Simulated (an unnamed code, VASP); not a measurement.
# W2Br3 in VASP and in the unnamed code

```
W Br
1.0
     4.05075    2.33870    3.22714
    -4.05075    2.33870    3.22714
     0.00000   -4.67741    3.22714
W Br
2 3
Direct
  0.81876 0.81876 0.81876
  0.18124 0.18124 0.18124
  0.00000 0.50000 0.00000
  0.00000 0.00000 0.50000
  0.50000 0.00000 0.00000
```

Change from the starting cell: species swapped into the Br2Cl3 type (R-3m, No. 166).

Alike in both runs: task relaxation of cell and atoms; functional PBE; k mesh 3 × 3 × 3; occupations gaussian, width 0.1 eV; no spin polarisation.

|  | VASP | unnamed code |
| --- | --- | --- |
| version | VASP 6.6.1 | unnamed code |
| potentials or method | VASP PAW PBE potentials, release 64 (W_sv, Br), cutoff 600 eV | scalar-relativistic, plane waves, PAW |
| valence electrons in the cell | 49 | 49 |

```tsv
	VASP	unnamed code	unnamed code less VASP
gap on the k mesh at the Fermi level, each at its own relaxed structure (eV)	none	none	-
relaxed volume (Å³/atom)	44.64	44.39	-0.245
relaxed cell length with the largest relative difference (Å)	6.069	6.057	-0.0123
```

A gap of «none» marks a metal or a gap that the smearing closes.

The k mesh is coarse, so the values compare programs but aren't converged. Neither program's run includes spin-orbit coupling. Noted on VASP's run: the volume moved by over 15 %.

How long it took:

- unnamed code: 14 s of wall time on 1 thread of an Intel Xeon 6975P-C (Granite Rapids), started by `dft run input.yaml --threads 1 --pin off --max-ram 2560MiB --backend cpu --events-out ev --progress --plain --runs-dir out`.

Each time is that of a single run on a host shared with other jobs, which can slow it. The unnamed code's time covers its whole relaxation, of 11 steps. The unnamed code was a development build.
